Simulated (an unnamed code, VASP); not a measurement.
One calculation of MnBr4, two programs

```
CELL_PARAMETERS angstrom
5.14538 0.00000 0.00000
0.00000 5.14538 0.00000
0.00000 0.00000 5.14538
ATOMIC_POSITIONS crystal
Mn 0.50000 0.50000 0.50000
Br 0.00000 0.00000 0.00000
Br 0.50000 0.50000 0.00000
Br 0.50000 0.00000 0.50000
Br 0.00000 0.50000 0.50000
```

Change from the starting cell: species swapped into the Mn4N type (Pm-3m, No. 221).

Alike in both runs: functional PBE; k mesh 8 × 8 × 8; occupations gaussian, width 0.1 eV; collinear spin.

The unnamed code relaxed the structure, and its values are those at the end. VASP's run is a single point on that final structure, the one shown.

```csv
,VASP,unnamed code
version,VASP 6.6.1,unnamed code
potentials or method,"VASP PAW PBE potentials, release 64 (Mn_pv, Br)","scalar-relativistic, plane waves, PAW"
plane-wave cutoff (eV),520,420
valence electrons in the cell,41,43
```

VASP gave:

```
gap on the k mesh at the Fermi level (eV)                     : none
pressure (GPa)                                                : 0.1
net moment per atom (μB)                                      : 0.60
size of the moment on the site where the two differ most (μB) : 0.65
```

Question: Which values does the unnamed code return?

Answer: gap on the k mesh at the Fermi level (eV): none; pressure (GPa): 0.0; net moment per atom (μB): 0.60; size of the moment on the site where the two differ most (μB): 0.83.

Site moments also hang on the region over which each program counts them. A gap of «none» marks a metal or a gap that the smearing closes. VASP's potentials hold 41 valence electrons a cell and the unnamed code's 43, so a difference there can come from the potentials and not from the codes.

How long it took:

|  | unnamed code | VASP |
| --- | --- | --- |
| wall time | 39 s | not given |
| run on | 1 thread | 1 core |
| processor | Arm Neoverse V2 | Intel Xeon Platinum 8259CL (Skylake/Cascade Lake) |
| launch command | `dft run input.yaml --threads 1 --pin off --max-ram 2048MiB --backend cpu --events-out ev --progress --plain --runs-dir out` | `mpirun -np 1 vasp_std > vasp.out` |

Each time is that of a single run on a shared host, so it is rough. The unnamed code's time covers its whole relaxation, of 2 steps. The unnamed code was a development build. These times show the scale of the cost.
